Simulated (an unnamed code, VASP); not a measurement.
## Two plane-wave programs on GePtN4

```
Ge Pt N
1.0
     3.70962    0.00000    0.00000
     0.00000    3.70962    0.00000
     0.00000    0.00000    8.75649
Ge Pt N
1 1 4
Direct
  0.50000 0.50000 0.50000
  0.00000 0.00000 0.00000
  0.50000 0.00000 0.00000
  0.00000 0.50000 0.00000
  0.00000 0.00000 0.43181
  0.00000 0.00000 0.56819
```

Alike in both runs: task relaxation of cell and atoms; functional PBE; k mesh 10 × 10 × 4; occupations gaussian, width 0.1 eV; no spin polarisation.

|  | VASP | unnamed code |
| --- | --- | --- |
| version | VASP 6.6.1 | unnamed code |
| potentials or method | VASP PAW PBE potentials, release 64 (Ge_d, Pt, N) | scalar-relativistic, plane waves, PAW |
| plane-wave cutoff (eV) | 600 | 420 |
| valence electrons in the cell | 44 | 52 |

|  | VASP | unnamed code | unnamed code less VASP |
| --- | --- | --- | --- |
| gap on the k mesh at the Fermi level, each at its own relaxed structure (eV) | none | none | - |
| relaxed volume (Å³/atom) | 21.00 | 21.69 | +0.686 |
| relaxed length of the cell vector where the two differ most in proportion (Å) | 9.169 | 9.449 | +0.2796 |

A gap of «none» marks a metal or a gap that the smearing closes. VASP's potentials hold 44 valence electrons a cell and the unnamed code's 52, so a difference there can come from the potentials and not from the codes.

Neither program's run includes spin-orbit coupling. Noted on VASP's run: the standard files for N, O and F lose accuracy on very short bonds.

Cost of the runs:

|  | VASP | unnamed code |
| --- | --- | --- |
| wall time | not given | 258 s |
| run on | 1 core | 1 thread |
| processor | Intel Xeon 8259CL | Arm Neoverse V1 |
| launch command | `mpirun -np 1 vasp_std > vasp.out` | `dft run input.yaml --threads 1 --pin off --max-ram 2560MiB --backend cpu --events-out ev --progress --plain --runs-dir out` |

Each run was timed once on a host shared with other jobs, which can slow it. The unnamed code's time covers its whole relaxation, of 16 steps. The unnamed code was a development build. These times show the scale of the cost.
